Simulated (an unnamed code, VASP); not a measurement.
GeMo in VASP and in the unnamed code

```
Ge Mo
1.0
     3.16826    0.00000    0.00000
    -1.58413    2.74379    0.00000
     0.00000    0.00000    7.35565
Ge Mo
2 2
Cartesian
  0.0000 1.8292 1.8389
  1.5841 0.9146 5.5167
  0.0000 0.0000 0.0000
  0.0000 0.0000 3.6778
```

Change from the starting cell: species swapped into the CoS type (P6_3/mmc, No. 194).

Alike in both runs: task relaxation of cell and atoms; functional PBE; k mesh 18 × 18 × 6; occupations gaussian, width 0.1 eV; no spin polarisation.

|  | VASP | unnamed code |
| --- | --- | --- |
| version | VASP 6.6.1 | unnamed code |
| potentials or method | VASP PAW PBE potentials, release 64 (Ge_d, Mo_sv), cutoff 500 eV | scalar-relativistic, plane waves, PAW |
| valence electrons in the cell | 56 | 56 |

VASP gave:

| Property | Result |
| --- | --- |
| gap on the k mesh at the Fermi level, each at its own relaxed structure (eV) | none |
| relaxed volume (Å³/atom) | 16.08 |
| relaxed cell length with the largest relative difference (Å) | 3.199 |

Problem. What did the unnamed code give for the same quantities?

Solution. gap on the k mesh at the Fermi level, each at its own relaxed structure (eV): none; relaxed volume (Å³/atom): 16.05; relaxed cell length with the largest relative difference (Å): 3.197.

A gap of «none» marks a metal or a gap that the smearing closes.

How long it took:

- unnamed code: 29 s of wall time on 1 thread of an AMD EPYC 9R45 (Zen 5), started by `dft run input.yaml --threads 1 --pin off --max-ram 2560MiB --backend cpu --events-out ev --progress --plain --runs-dir out`.

Each run was timed once on a shared host, so it is rough. The unnamed code's time covers its whole relaxation, of 5 steps. The unnamed code was a development build. These times show the scale of the cost.
